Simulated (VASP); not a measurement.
# SnTe (Fm-3m) in VASP: notebook, part 2 of 3

VASP 6.6.1. Earlier steps stand in the parts before.

## (3) Relaxation of cell and atoms, PBE+D3(BJ)

This run uses another cell than the first one, of 32.33 Å³/atom.

INCAR reads:

```
PREC     = Accurate       # precision mode
ENCUT    = 500            # plane-wave cutoff, eV
EDIFF    = 1E-7           # SCF threshold, eV
ISMEAR   = 0              # smearing method
SIGMA    = 0.1            # smearing width, eV
LREAL    = False          # projectors in reciprocal space
LASPH    = True           # aspherical terms in the spheres
NELM     = 120            # most SCF steps
ALGO     = Normal         # electronic algorithm
ISIF     = 3              # what is computed and relaxed
LWAVE    = False          # write WAVECAR
LCHARG   = False          # write CHGCAR
GGA      = PE             # functional
IVDW     = 12             # dispersion correction
IBRION   = 2              # ionic algorithm
NSW      = 100            # ionic steps
EDIFFG   = -0.002         # ionic threshold
GGA_COMPAT= False        
NELMIN   = 4
```

KPOINTS reads:

```
Automatic mesh
0
Gamma
  12 12 12
```

POSCAR reads:

```
SnTe
1.0
    0.0000000000      3.1858130700      3.1858130700
    3.1858130700      0.0000000000      3.1858130700
    3.1858130700      3.1858130700      0.0000000000
Sn Te
1 1
Direct
    0.0000000000      0.0000000000      0.0000000000
    0.5000000000      0.5000000000      0.5000000000
```

Potentials or basis: VASP PAW PBE potentials, release 64 (Sn_d, Te).

The run is started by

```sh
> cat potpaw_PBE.64/Sn_d/POTCAR potpaw_PBE.64/Te/POTCAR > POTCAR
> mpirun -np 1 vasp_std > vasp.out
```

OUTCAR:

```text
PREC = Accurate
   ENCUT = 500
   EDIFF = 1E-7
   ISMEAR = 0
   LREAL = False
   LASPH = True
   NELM = 120
   ISIF = 3
   GGA = PE
   IVDW = 12
   IBRION = 2
   NSW = 100
   EDIFFG = -0.002
   NELMIN = 4
 IVDW          = 12

 ion  position               nearest neighbor table
   1  0.000  0.000  0.000-   2 3.19   2 3.19   2 3.19   2 3.19   2 3.19   2 3.19
   2  0.500  0.500  0.500-   1 3.19   1 3.19   1 3.19   1 3.19   1 3.19   1 3.19

  LATTYP: Found a face centered cubic cell.
 ALAT       =     6.3716261400

  Lattice vectors:

 A1 = (   0.0000000000,   3.1858130700,   3.1858130700)
 A2 = (   3.1858130700,   0.0000000000,   3.1858130700)
 A3 = (   3.1858130700,   3.1858130700,   0.0000000000)

Analysis of symmetry for initial positions (statically):
=====================================================================
 Subroutine PRICEL returns:
 Original cell was already a primitive cell.

 Routine SETGRP: Setting up the symmetry group for a
 face centered cubic supercell.

 Subroutine GETGRP returns: Found 48 space group operations
 (whereof 48 operations were pure point group operations)
 out of a pool of 48 trial point group operations.

The static configuration has the point symmetry O_h .

Analysis of symmetry for dynamics (positions and initial velocities):
=====================================================================
 Subroutine PRICEL returns:
 Original cell was already a primitive cell.

 Routine SETGRP: Setting up the symmetry group for a
 face centered cubic supercell.

 Subroutine GETGRP returns: Found 48 space group operations
 (whereof 48 operations were pure point group operations)
 out of a pool of 48 trial point group operations.

The dynamic configuration has the point symmetry O_h .

 Subroutine INISYM returns: Found 48 space group operations
 (whereof 48 operations are pure point group operations),
 and found     1 'primitive' translations

----------------------------------------------------------------------------------------

                                     Primitive cell

  volume of cell :      64.6682

  direct lattice vectors                    reciprocal lattice vectors
     0.000000000  3.185813070  3.185813070    -0.156945806  0.156945806  0.156945806
     3.185813070  0.000000000  3.185813070     0.156945806 -0.156945806  0.156945806
     3.185813070  3.185813070  0.000000000     0.156945806  0.156945806 -0.156945806

  length of vectors
     4.505420051  4.505420051  4.505420051     0.271838110  0.271838110  0.271838110

  position of ions in fractional coordinates (direct lattice)
     0.000000000  0.000000000  0.000000000
     0.500000000  0.500000000  0.500000000

  ion indices of the primitive-cell ions
   primitive index   ion index
                 1           1
                 2           2

----------------------------------------------------------------------------------------

 KPOINTS: Automatic mesh

Automatic generation of k-mesh.
 Grid dimensions read from file:
 generate k-points for:   12   12   12

 Generating k-lattice:

  Cartesian coordinates                     Fractional coordinates (reciprocal lattice)
    -0.013078817  0.013078817  0.013078817     0.083333333  0.000000000  0.000000000
     0.013078817 -0.013078817  0.013078817     0.000000000  0.083333333  0.000000000
     0.013078817  0.013078817 -0.013078817     0.000000000  0.000000000  0.083333333

  Length of vectors
     0.022653176  0.022653176  0.022653176

  Shift w.r.t. Gamma in fractional coordinates (k-lattice)
     0.000000000  0.000000000  0.000000000

 Subroutine IBZKPT returns following result:
 ===========================================

 Found     72 irreducible k-points:

 Following reciprocal coordinates:
            Coordinates               Weight
  0.000000  0.000000  0.000000      1.000000
  0.083333  0.000000  0.000000      8.000000
  0.166667  0.000000  0.000000      8.000000
  0.250000  0.000000  0.000000      8.000000
  0.333333  0.000000  0.000000      8.000000
  0.416667  0.000000  0.000000      8.000000
[... 16 lines left out ...]
  0.500000  0.166667  0.000000     24.000000
 -0.416667  0.166667  0.000000     24.000000
 [... further k-points ...]
   k-points           NKPTS =     72   k-points in BZ     NKDIM =     72   number of bands    NBANDS=     14
   number of dos      NEDOS =    301   number of ions     NIONS =      2
   total plane-waves  NPLWV =  46656
   dimension x,y,z NGX =    36 NGY =   36 NGZ =   36
   dimension x,y,z NGXF=    72 NGYF=   72 NGZF=   72
   ions per type =               1   1
   NGX,Y,Z   is equivalent  to a cutoff of  13.28, 13.28, 13.28 a.u.
   NGXF,Y,Z  is equivalent  to a cutoff of  26.57, 26.57, 26.57 a.u.
 SYSTEM =  unknown system
   PREC   = accura    normal or accurate (medium, high low for compatibility)
   ISTART =      0    job   : 0-new  1-cont  2-samecut
   ICHARG =      2    charge: 1-file 2-atom 10-const
   ISPIN  =      1    spin polarized calculation?
   LNONCOLLINEAR =      F non collinear calculations
   LSORBIT =      F    spin-orbit coupling
   LASPH  =      T    aspherical Exc in radial PAW
   ENCUT  =  500.0 eV  36.75 Ry    6.06 a.u.   8.21  8.21  8.21*2*pi/ulx,y,z
   NELM   =    120;   NELMIN=  4; NELMDL= -5     # of ELM steps
   EDIFF  = 0.1E-06   stopping-criterion for ELM
   LREAL  =      F    real-space projection
   EDIFFG = -.2E-02   stopping-criterion for IOM
   NSW    =    100    number of steps for IOM
   IBRION =      2    ionic relax: 0-MD 1-quasi-New 2-CG
   NFREE  =      1    steps in history (QN), initial steepest desc. (CG)
   ISIF   =      3    stress and relaxation
   ISYM   =      2    0-nonsym 1-usesym 2-fastsym
   POTIM  = 0.5000    time-step for ionic-motion
   TEBEG  =    0.0;   TEEND  =   0.0 temperature during run
   PSTRESS=    0.0 pullay stress
   NELECT =      20.0000    total number of electrons
   NUPDOWN=      -1.0000    fix difference up-down
   EMIN   =  10.00;   EMAX   =-10.00  energy-range for DOS
   EFERMI =   0.00;   METHOD = LEGACY
   ISMEAR =     0;   SIGMA  =   0.10  broadening in eV -4-tet -1-fermi 0-gaus
   EFERMI_NEDOS =   21; number of points for ismear=-14 and -15
   IALGO  =     38    algorithm
   IMIX   =      4    mixing-type and parameters
     AMIX     =   0.40;   BMIX     =  1.00
     AMIX_MAG =   1.60;   BMIX_MAG =  1.00
  volume/ion in A,a.u.               =      32.33       218.20
  Fermi-wavevector in a.u.,A,eV,Ry     =   1.107103  2.092121 16.676337  1.225676
  Thomas-Fermi vector in A             =   2.243612
   LORBIT       =      0    0 simple, 1 ext, 2 COOP (PROOUT), +10 PAW based schemes
   GGA     = PE    functional components
   LHFCALC =     F    Hartree Fock is set to
   AEXX    =    0.0000 exact exchange contribution
   IVDW    =    12    specifies the selected vdW correction
   LEPSILON=     F    determine dielectric tensor
   LRPA    =     F    only Hartree local field effects (RPA)
 conjugate gradient relaxation of ions
 non-spin polarized calculation
 Gauss-broadening in eV      SIGMA  =   0.10
  energy-cutoff  :      500.00
  volume of cell :       64.67
 maximum number of plane-waves:      1676
 NGX is ok and might be reduce to    36

--------------------------------------- Ionic step        1  -------------------------------------------

 number of electron      20.0000002 magnetization

 Free energy of the ion-electron system (eV)
  ---------------------------------------------------
  ext. energy  EPLUGINS =         0.00000000
  ---------------------------------------------------
  free energy    TOTEN  =        -7.56285583 eV

  energy without entropy =       -7.56259453  energy(sigma->0) =       -7.56272518

------------------------ aborting loop because EDIFF is reached ----------------------------------------

 Edisp (eV)   -0.77473

 E8    (eV) :    -0.3651
[... 71 lines left out ...]
--------------------------------------- Ionic step        3  -------------------------------------------

 number of electron      19.9999999 magnetization

 Free energy of the ion-electron system (eV)
  ---------------------------------------------------
  ext. energy  EPLUGINS =         0.00000000
  ---------------------------------------------------
  free energy    TOTEN  =        -7.54606814 eV

  energy without entropy =       -7.54585027  energy(sigma->0) =       -7.54595920

 E-fermi :   6.9779     XC(G=0):  -9.4797

 val. band max:        6.9347827201   @ k =   0.5000   0.0000   0.0000
 cond. band min:       7.0211624968   @ k =   0.5000   0.0000   0.0000
 fundamental gap:      0.0863797768
 Fermi energy:         6.9778801215

 k-point     1 :       0.0000    0.0000    0.0000
  band No.  band energies     occupation
      1     -14.9810      2.00000
      2     -14.9810      2.00000
      3     -14.9755      2.00000
      4     -14.9755      2.00000
      5     -14.9755      2.00000
      6      -5.8611      2.00000
      7       2.2310      2.00000
      8       4.7837      2.00000
      9       4.7837      2.00000
     10       4.7837      2.00000
     11      10.2640      0.00000
     12      10.2640      0.00000
     13      10.2640      0.00000
     14      11.6756      0.00000
[... 377 lines left out ...]
      1     -14.9880      2.00000
      2     -14.9846      2.00000
      3     -14.9729      2.00000
      4     -14.9696      2.00000
      5     -14.9684      2.00000
      6      -4.4866      2.00000
      7      -1.1585      2.00000
      8       3.4149      2.00000
      9       4.6272      2.00000
     10       5.5606      2.00000
     11       8.0521      0.00000
     12       8.1826      0.00000
     13      10.0062      0.00000
     14      13.4530      0.00000

 [... further k-points ...]

------------------------ aborting loop because EDIFF is reached ----------------------------------------

 Edisp (eV)   -0.79927

 E8    (eV) :    -0.3767
[... 25 lines left out ...]
  FREE ENERGIE OF THE ION-ELECTRON SYSTEM (eV)
  ---------------------------------------------------
  free  energy   TOTEN  =        -8.3453358603 eV

  energy  without entropy=       -8.3451179841  energy(sigma->0) =       -8.34522692

 reached required accuracy - stopping structural energy minimisation
```

Run time: 2.6 min. Hardware: 1 thread of Intel Xeon 8481C, shared host; peak memory 0.26 GiB.

Results:

```yaml
Free_energy: -8.3453 eV
Relaxed_volume: 31.38 Å³/atom
Relaxed_cell: a = 4.461 Å, b = 4.461 Å, c = 4.461 Å, α = 60.00°, β = 60.00°, γ = 60.00°
Space_group_after_relaxing_to_0.1_Å: Fm-3m (No. 225)
Energy_gained_by_relaxing: 3.9 meV/atom
Ionic_steps: 3
Pressure_after_relaxing: 0.0 GPa
Band_gap_on_the_k_mesh: 0.09 eV
Dispersion_energy_per_atom: -0.400 eV
```

Step by step:
```
step  energy change (eV)  largest force (eV/Å)  pressure (GPa)  volume (Å³)
   1              0.0000                0.0000           -1.25        64.67
   2             -0.0073                0.0000            0.32        62.33
   3             -0.0077                0.0000            0.01        62.76
```

Final structure:
```cif
data_structure
_symmetry_space_group_name_H-M 'P 1'
_symmetry_Int_Tables_number 1
_cell_length_a 4.4606
_cell_length_b 4.4606
_cell_length_c 4.4606
_cell_angle_alpha 60.000
_cell_angle_beta 60.000
_cell_angle_gamma 60.000
_cell_volume 62.76
loop_
_atom_site_label
_atom_site_type_symbol
_atom_site_fract_x
_atom_site_fract_y
_atom_site_fract_z
_atom_site_occupancy
Sn1 Sn 0.00000 0.00000 0.00000 1
Te1 Te 0.50000 0.50000 0.50000 1
```

Levels at points of the mesh, in eV from the valence-band top:
```tsv
k point	band 6	band 7	band 8	band 9	band 10	band 11	band 12	band 13	band 14
(0.00, 0.00, 0.00)	-12.80	-4.70	-2.15	-2.15	-2.15	3.33	3.33	3.33	4.74
(0.50, 0.00, 0.00)	-11.52	-8.34	-1.82	-1.82	0.00	0.09	0.36	0.36	7.76
(0.50, 0.50, 0.00)	-11.22	-6.48	-5.57	-3.74	-3.74	2.17	4.90	4.90	6.35
```

Caveat: semilocal functionals underestimate gaps, and a narrow one can read as zero; spin-orbit coupling is left out, which moves the levels of the heavy elements.

## (4) Single point, PBE+D3(BJ)

INCAR reads:

```
  PREC = Accurate
  ENCUT = 500
  EDIFF = 1E-6
  ISMEAR = 0
  SIGMA = 0.01
  LREAL = F
  LASPH = T
  NELM = 120
  ALGO = Normal
  ISIF = 2
  LWAVE = F
  LCHARG = F
  GGA = PE
  IVDW = 12
  NBANDS = 17
  GGA_COMPAT = F
```

KPOINTS reads:

```
regular mesh
0
Gamma
  10 10 10
```

POSCAR reads:

```
SnTe
1.0
    0.0000000000      3.1546262175      3.1546262175
    3.1546262175      0.0000000000      3.1546262175
    3.1546262175      3.1546262175      0.0000000000
Sn Te
1 1
Direct
    0.0000000000      0.0000000000      0.0000000000
    0.5000000000      0.5000000000      0.5000000000
```

The run is started by

```sh
> cat potpaw_PBE.64/Sn_d/POTCAR potpaw_PBE.64/Te/POTCAR > POTCAR
> mpirun -np 1 vasp_std > vasp.out
```

It took 64 s on 1 thread of Intel Xeon (Emerald Rapids), shared host; peak memory 0.23 GiB.

Results (log left out):

| Item | Value |
| --- | --- |
| Free energy | -8.3445 eV |
| Pressure | -0.1 GPa |
| Band gap on the k mesh | 0.08 eV |
| Dispersion energy per atom | -0.399 eV |

Levels at points of the mesh, in eV from the valence-band top:
```
           k point  band 8  band 9  band 10  band 11  band 12  band 13
(0.00, 0.00, 0.00)   -2.15   -2.15    -2.15     3.33     3.33     3.33
(0.50, 0.00, 0.00)   -1.81   -1.81     0.00     0.08     0.36     0.36
(0.50, 0.50, 0.00)   -5.57   -3.74    -3.74     2.17     4.90     4.90
```

Caveat: semilocal functionals underestimate gaps, and a narrow one can read as zero; spin-orbit coupling is left out, which moves the levels of the heavy elements. A k mesh can miss the band edges.

## (5) Single point, PBE+D3(BJ)

This run uses another cell than the first one, of 32.33 Å³/atom.

INCAR reads:

```
ALGO = Normal
EDIFF = 1E-6
ENCUT = 500
GGA = PE
GGA_COMPAT = F
ISIF = 2
ISMEAR = 0
IVDW = 12
LASPH = T
LCHARG = T
LELF = T
LREAL = F
LVHAR = T
LWAVE = F
NBANDS = 17
NELM = 120
PREC = Accurate
SIGMA = 0.1
```

KPOINTS reads:

```
k-points
0
Gamma
  6 6 6
```

POSCAR reads:

```
SnTe
1.0
    0.0000000000      3.1858130700      3.1858130700
    3.1858130700      0.0000000000      3.1858130700
    3.1858130700      3.1858130700      0.0000000000
Sn Te
1 1
Direct
    0.0000000000      0.0000000000      0.0000000000
    0.5000000000      0.5000000000      0.5000000000
```

The run is started by

```sh
> cat potpaw_PBE.64/Sn_d/POTCAR potpaw_PBE.64/Te/POTCAR > POTCAR
> mpirun -np 1 vasp_std > vasp.out
```

Wall time 28 s (1 thread of Intel Xeon 8481C, shared host); peak memory 0.21 GiB.

It converged, with:

```yaml
Free_energy: -8.3376 eV
Pressure: -1.3 GPa
Band_gap_on_the_k_mesh: zero (filled and empty bands touch)
Dispersion_energy_per_atom: -0.387 eV
```

Levels at points of the mesh, in eV from the Fermi level:
```csv
k point,band 8,band 9,band 10,band 11,band 12,band 13
"(0.00, 0.00, 0.00)",-2.09,-2.09,-2.09,3.25,3.25,3.25
"(0.50, 0.00, 0.00)",-1.76,-1.76,0.00,0.00,0.38,0.38
"(0.50, 0.50, 0.00)",-5.38,-3.62,-3.62,2.27,4.73,4.73
```

Caveat: semilocal functionals underestimate gaps, and a narrow one can read as zero; spin-orbit coupling is left out, which moves the levels of the heavy elements.

[end of part 2 of 3]
